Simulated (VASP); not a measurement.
# Cu in VASP: single point with PBE

Aim: the single point of Cu with PBE.

Program: VASP 6.6.1. These are calculated values, not measurements. Logs are shortened: lines on timing, memory, paths and dates and some standing lists are left out, and cuts for length are marked.

### 1 The cell of the first run

The cell holds a wire or tube with vacuum around it, 18 atoms: a = 18.000 Å, b = 18.400 Å, c = 2.514 Å, α = 90.00°, β = 90.00°, γ = 90.00°.

### 2 Single point, PBE

File INCAR:

```
SYSTEM = Cu
  ALGO = Normal
  EDIFF = 1E-6
  ENCUT = 520
  GGA = PE
  ISIF = 2
  ISMEAR = 0
  LASPH = .TRUE.
  LCHARG = .FALSE.
  LREAL = Auto
  LWAVE = .FALSE.
  NBANDS = 114
  NELM = 100
  PREC = Accurate
  SIGMA = 0.05
```

File KPOINTS:

```
k-points
0
G
  1 1 21
  0 0 0
```

File POSCAR:

```
Cu
1.0
   18.0000000000      0.0000000000      0.0000000000
    0.0000000000     18.4000000000      0.0000000000
    0.0000000000      0.0000000000      2.5138763322
Cu
18
Direct
    0.2590989703      0.5490057873      1.0000000000
    0.5352181707      0.7431298454      0.0000000000
    0.5351827861      0.5499262154      0.0000000000
    0.5352898398      0.3510159201      0.0000000000
    0.4647101602      0.6489840799      0.5000000000
    0.4648172139      0.4500737846      0.5000000000
    0.4647818293      0.2568701546      0.5000000000
    0.7409010297      0.4509942127      0.5000000000
    0.3220096774      0.6494030168      0.5000000000
    0.3234791273      0.4487894292      0.5000000000
    0.6079329497      0.6487819019      0.5000000000
    0.6045717314      0.4503936354      0.5000000000
    0.6054588766      0.2567743338      0.5000000000
    0.3945411234      0.7432256662      1.0000000000
    0.3954282686      0.5496063646      1.0000000000
    0.3920670503      0.3512180981      1.0000000000
    0.6765208727      0.5512105708      0.0000000000
    0.6779903226      0.3505969832      0.0000000000
```

Potentials or basis: VASP PAW PBE potentials, release 64 (Cu).

Started as:

```bash
cat potpaw_PBE.64/Cu/POTCAR > POTCAR
mpirun -np 1 vasp_std > vasp.out
```

OUTCAR:

```text
SYSTEM = Cu
   EDIFF = 1E-6
   ENCUT = 520
   GGA = PE
   ISIF = 2
   ISMEAR = 0
   LASPH = .TRUE.
   LREAL = Auto
   NELM = 100
   PREC = Accurate

 ion  position               nearest neighbor table
   1  0.259  0.549  0.000-  15 2.45   9 2.50   9 2.50  10 2.51  10 2.51
   2  0.535  0.743  0.000-   5 2.49   5 2.49  11 2.51  11 2.51  14 2.53
   3  0.535  0.550  0.000-  15 2.52  17 2.54  12 2.55  12 2.55   5 2.55   5 2.55   6 2.56   6 2.56
                            11 2.57  11 2.57
   4  0.535  0.351  0.000-  13 2.49  13 2.49   7 2.49   7 2.49  12 2.55  12 2.55   6 2.55   6 2.55
                            18 2.57  16 2.58
   5  0.465  0.649  0.500-  14 2.49  14 2.49   2 2.49   2 2.49  15 2.55  15 2.55   3 2.55   3 2.55
                             9 2.57  11 2.58
   6  0.465  0.450  0.500-  12 2.52  10 2.54  15 2.55  15 2.55   4 2.55   4 2.55   3 2.56   3 2.56
                            16 2.57  16 2.57
   7  0.465  0.257  0.500-   4 2.49   4 2.49  16 2.51  16 2.51  13 2.53
   8  0.741  0.451  0.500-  12 2.45  18 2.50  18 2.50  17 2.51  17 2.51
   9  0.322  0.649  0.500-  14 2.50  14 2.50   1 2.50   1 2.50   5 2.57  15 2.59  15 2.59
  10  0.323  0.449  0.500-   1 2.51   1 2.51  16 2.52  16 2.52   6 2.54  15 2.59  15 2.59
  11  0.608  0.649  0.500-   2 2.51   2 2.51  17 2.52  17 2.52   3 2.57   3 2.57   5 2.58
  12  0.605  0.450  0.500-   8 2.45   6 2.52   4 2.55   4 2.55   3 2.55   3 2.55  18 2.59  18 2.59
                            17 2.59  17 2.59
  13  0.605  0.257  0.500-   4 2.49   4 2.49  18 2.50  18 2.50   7 2.53
  14  0.395  0.743  0.000-   5 2.49   5 2.49   9 2.50   9 2.50   2 2.53
  15  0.395  0.550  0.000-   1 2.45   3 2.52   5 2.55   5 2.55   6 2.55   6 2.55   9 2.59   9 2.59
                            10 2.59  10 2.59
  16  0.392  0.351  0.000-   7 2.51   7 2.51  10 2.52  10 2.52   6 2.57   6 2.57   4 2.58
  17  0.677  0.551  0.000-   8 2.51   8 2.51  11 2.52  11 2.52   3 2.54  12 2.59  12 2.59
  18  0.678  0.351  0.000-  13 2.50  13 2.50   8 2.50   8 2.50   4 2.57  12 2.59  12 2.59

  LATTYP: Found a simple orthorhombic cell.
 ALAT       =     2.5138763322
 B/A-ratio  =     7.1602567594
 C/A-ratio  =     7.3193735763

  Lattice vectors:

 A1 = (   0.0000000000,   0.0000000000,   2.5138763322)
 A2 = (  18.0000000000,   0.0000000000,   0.0000000000)
 A3 = (   0.0000000000,  18.4000000000,   0.0000000000)

Analysis of symmetry for initial positions (statically):
=====================================================================
 Subroutine PRICEL returns:
 Original cell was already a primitive cell.

 Routine SETGRP: Setting up the symmetry group for a
 simple orthorhombic supercell.

 Subroutine GETGRP returns: Found  4 space group operations
 (whereof  2 operations were pure point group operations)
 out of a pool of  8 trial point group operations.

The static configuration has the point symmetry C_1h.
 The point group associated with its full space group is C_2h.

Analysis of symmetry for dynamics (positions and initial velocities):
=====================================================================
 Subroutine PRICEL returns:
 Original cell was already a primitive cell.

 Routine SETGRP: Setting up the symmetry group for a
 simple orthorhombic supercell.

 Subroutine GETGRP returns: Found  4 space group operations
 (whereof  2 operations were pure point group operations)
 out of a pool of  8 trial point group operations.

The dynamic configuration has the point symmetry C_1h.
 The point group associated with its full space group is C_2h.

 Subroutine INISYM returns: Found  4 space group operations
 (whereof  2 operations are pure point group operations),
 and found     1 'primitive' translations

----------------------------------------------------------------------------------------

                                     Primitive cell

  volume of cell :     832.5958

  direct lattice vectors                    reciprocal lattice vectors
    18.000000000  0.000000000  0.000000000     0.055555556  0.000000000  0.000000000
     0.000000000 18.400000000  0.000000000     0.000000000  0.054347826  0.000000000
     0.000000000  0.000000000  2.513876332     0.000000000  0.000000000  0.397792042

  length of vectors
    18.000000000 18.400000000  2.513876332     0.055555556  0.054347826  0.397792042

  position of ions in fractional coordinates (direct lattice)
     0.259098970  0.549005787  0.000000000
     0.535218171  0.743129845  0.000000000
     0.535182786  0.549926215  0.000000000
     0.535289840  0.351015920  0.000000000
     0.464710160  0.648984080  0.500000000
     0.464817214  0.450073785  0.500000000
[... 10 lines left out ...]
     0.676520873  0.551210571  0.000000000
     0.677990323  0.350596983  0.000000000

  ion indices of the primitive-cell ions
   primitive index   ion index
                 1           1
                 2           2
                 3           3
                 4           4
                 5           5
                 6           6
[... 10 lines left out ...]
                17          17
                18          18

----------------------------------------------------------------------------------------

 KPOINTS: k-points

Automatic generation of k-mesh.
 Grid dimensions read from file:
 generate k-points for:    1    1   21

 Generating k-lattice:

  Cartesian coordinates                     Fractional coordinates (reciprocal lattice)
     0.055555556  0.000000000  0.000000000     1.000000000  0.000000000  0.000000000
     0.000000000  0.054347826  0.000000000     0.000000000  1.000000000  0.000000000
     0.000000000  0.000000000  0.018942478     0.000000000  0.000000000  0.047619048

  Length of vectors
     0.055555556  0.054347826  0.018942478

  Shift w.r.t. Gamma in fractional coordinates (k-lattice)
     0.000000000  0.000000000  0.000000000

 Subroutine IBZKPT returns following result:
 ===========================================

 Found     11 irreducible k-points:

 Following reciprocal coordinates:
            Coordinates               Weight
  0.000000  0.000000  0.000000      1.000000
  0.000000  0.000000  0.047619      2.000000
  0.000000  0.000000  0.095238      2.000000
  0.000000  0.000000  0.142857      2.000000
  0.000000  0.000000  0.190476      2.000000
  0.000000  0.000000  0.238095      2.000000
  0.000000  0.000000  0.285714      2.000000
  0.000000  0.000000  0.333333      2.000000
  0.000000  0.000000  0.380952      2.000000
  0.000000  0.000000  0.428571      2.000000
  0.000000  0.000000  0.476190      2.000000
   k-points           NKPTS =     11   k-points in BZ     NKDIM =     11   number of bands    NBANDS=    114
   number of dos      NEDOS =    301   number of ions     NIONS =     18
   total plane-waves  NPLWV = 392000
   dimension x,y,z NGX =   140 NGY =  140 NGZ =   20
   dimension x,y,z NGXF=   280 NGYF=  280 NGZF=   40
   ions per type =              18
   NGX,Y,Z   is equivalent  to a cutoff of  12.93, 12.65, 13.23 a.u.
   NGXF,Y,Z  is equivalent  to a cutoff of  25.86, 25.30, 26.45 a.u.
 SYSTEM =  Cu
   PREC   = accura    normal or accurate (medium, high low for compatibility)
   ISTART =      0    job   : 0-new  1-cont  2-samecut
   ICHARG =      2    charge: 1-file 2-atom 10-const
   ISPIN  =      1    spin polarized calculation?
   LNONCOLLINEAR =      F non collinear calculations
   LSORBIT =      F    spin-orbit coupling
   LASPH  =      T    aspherical Exc in radial PAW
   ENCUT  =  520.0 eV  38.22 Ry    6.18 a.u.  33.47 34.21  4.67*2*pi/ulx,y,z
   NELM   =    100;   NELMIN=  2; NELMDL= -5     # of ELM steps
   EDIFF  = 0.1E-05   stopping-criterion for ELM
   LREAL  =      T    real-space projection
   EDIFFG = 0.1E-04   stopping-criterion for IOM
   NSW    =      0    number of steps for IOM
   IBRION =     -1    ionic relax: 0-MD 1-quasi-New 2-CG
   NFREE  =      0    steps in history (QN), initial steepest desc. (CG)
   ISIF   =      2    stress and relaxation
   ISYM   =      2    0-nonsym 1-usesym 2-fastsym
   POTIM  = 0.5000    time-step for ionic-motion
   TEBEG  =    0.0;   TEEND  =   0.0 temperature during run
   PSTRESS=    0.0 pullay stress
   NELECT =     198.0000    total number of electrons
   NUPDOWN=      -1.0000    fix difference up-down
   EMIN   =  10.00;   EMAX   =-10.00  energy-range for DOS
   EFERMI =   0.00;   METHOD = LEGACY
   ISMEAR =     0;   SIGMA  =   0.05  broadening in eV -4-tet -1-fermi 0-gaus
   EFERMI_NEDOS =   21; number of points for ismear=-14 and -15
   IALGO  =     38    algorithm
   IMIX   =      4    mixing-type and parameters
     AMIX     =   0.40;   BMIX     =  1.00
     AMIX_MAG =   1.60;   BMIX_MAG =  1.00
  volume/ion in A,a.u.               =      46.26       312.15
  Fermi-wavevector in a.u.,A,eV,Ry     =   1.014266  1.916685 13.996793  1.028735
  Thomas-Fermi vector in A             =   2.147483
   LORBIT       =      0    0 simple, 1 ext, 2 COOP (PROOUT), +10 PAW based schemes
   GGA     = PE    functional components
   LHFCALC =     F    Hartree Fock is set to
   AEXX    =    0.0000 exact exchange contribution
   IVDW    =     0    specifies the selected vdW correction
   LEPSILON=     F    determine dielectric tensor
   LRPA    =     F    only Hartree local field effects (RPA)
 non-spin polarized calculation
 Gauss-broadening in eV      SIGMA  =   0.05
  energy-cutoff  :      520.00
  volume of cell :      832.60
 maximum number of plane-waves:     22511
 NGX is ok and might be reduce to   140

 number of electron     198.0000044 magnetization

 Free energy of the ion-electron system (eV)
  ---------------------------------------------------
  ext. energy  EPLUGINS =         0.00000000
  ---------------------------------------------------
  free energy    TOTEN  =       -59.41286918 eV

  energy without entropy =      -59.40543413  energy(sigma->0) =      -59.40915165

 E-fermi :  -1.3397     XC(G=0):  -4.3054

 val. band max:       -1.3696879914   @ k =   0.0000   0.0000   0.1905
 cond. band min:      -1.3326139377   @ k =   0.0000   0.0000   0.3810
 fundamental gap:      0.0370740536
 Fermi energy:        -1.3397057483

 k-point     1 :       0.0000    0.0000    0.0000
  band No.  band energies     occupation
      1     -10.0743      2.00000
      2      -9.2207      2.00000
      3      -8.7730      2.00000
      4      -7.9829      2.00000
      5      -7.8107      2.00000
      6      -7.1381      2.00000
[... 103 lines left out ...]
    110       0.2710      0.00000
    111       0.4088      0.00000

 k-point     2 :       0.0000    0.0000    0.0476
  band No.  band energies     occupation
      1     -10.0184      2.00000
      2      -9.1668      2.00000
      3      -8.7198      2.00000
      4      -7.9326      2.00000
      5      -7.7611      2.00000
      6      -7.0897      2.00000
[... 1018 lines left out ...]
 k-point    11 :       0.0000    0.0000    0.4762
  band No.  band energies     occupation
      1      -6.1966      2.00000
      2      -6.1616      2.00000
      3      -6.0576      2.00000
      4      -6.0263      2.00000
      5      -5.9442      2.00000
      6      -5.8828      2.00000
[... 103 lines left out ...]
    110       3.0291      0.00000
    111       3.8087      0.00000
 [bands above 111 left out]

------------------------ aborting loop because EDIFF is reached ----------------------------------------

  FORCE on cell =-STRESS in cart. coord.  units (eV):
  Direction    XX          YY          ZZ          XY          YZ          ZX
  --------------------------------------------------------------------------------------
  -------------------------------------------------------------------------------------
  Total        0.4391152      0.5833447      0.7495288     -0.0535614      0.0000000      0.0000000
  in kB        0.8449963      1.1225394      1.4423301     -0.1030690      0.0000000      0.0000000
  external PRESSURE =       1.1366219 kB  Pullay stress =       0.0000000 kB

 VOLUME and BASIS-vectors are now :
 -----------------------------------------------------------------------------
  energy-cutoff  :      520.00
  volume of cell :      832.60
      direct lattice vectors                 reciprocal lattice vectors
    18.000000000  0.000000000  0.000000000     0.055555556  0.000000000  0.000000000
     0.000000000 18.400000000  0.000000000     0.000000000  0.054347826  0.000000000
     0.000000000  0.000000000  2.513876332     0.000000000  0.000000000  0.397792042

 POSITION                                       TOTAL-FORCE (eV/Angst)
 -----------------------------------------------------------------------------------
      4.66378     10.10171      0.00000        -0.033963      0.002612      0.000000
      9.63393     13.67359      0.00000         0.004203      0.030646      0.000000
      9.63329     10.11864      0.00000        -0.001190      0.000719      0.000000
      9.63522      6.45869      0.00000        -0.000317     -0.000740      0.000000
      8.36478     11.94131      1.25694         0.000317      0.000740      0.000000
      8.36671      8.28136      1.25694         0.001190     -0.000719      0.000000
[... 10 lines left out ...]
     12.17738     10.14227      0.00000         0.015676      0.009364      0.000000
     12.20383      6.45098      0.00000         0.015062     -0.013566      0.000000
 -----------------------------------------------------------------------------------
    total drift:                                0.000000      0.000000     -0.000000

  FREE ENERGIE OF THE ION-ELECTRON SYSTEM (eV)
  ---------------------------------------------------
  free  energy   TOTEN  =       -59.4128691770 eV

  energy  without entropy=      -59.4054341254  energy(sigma->0) =      -59.40915165
```

Wall time 31 min (1 thread of Intel Xeon 6975P-C (Granite Rapids), shared host); peak memory 1.1 GiB.

What came out:

* Free energy: -59.4129 eV
* Largest force: 0.034 eV/Å
* Band gap on the k mesh: zero (bands 99 and 100 overlap by 2.59 eV)

Forces in eV/Å, atoms in the order of the input:
```
Cu  -0.034  0.003  0.000
Cu   0.004  0.031  0.000
Cu  -0.001  0.001  0.000
Cu   0.000 -0.001  0.000
Cu   0.000  0.001  0.000
Cu   0.001 -0.001  0.000
Cu  -0.004 -0.031  0.000
Cu   0.034 -0.003  0.000
Cu  -0.015  0.014  0.000
Cu  -0.016 -0.009  0.000
Cu   0.016  0.015  0.000
Cu   0.002  0.000  0.000
Cu   0.006 -0.033  0.000
Cu  -0.006  0.033  0.000
Cu  -0.002  0.000  0.000
Cu  -0.016 -0.015  0.000
Cu   0.016  0.009  0.000
Cu   0.015 -0.014  0.000
```

The gap in the log of VASP goes by the Fermi energy; the results here count the filled bands.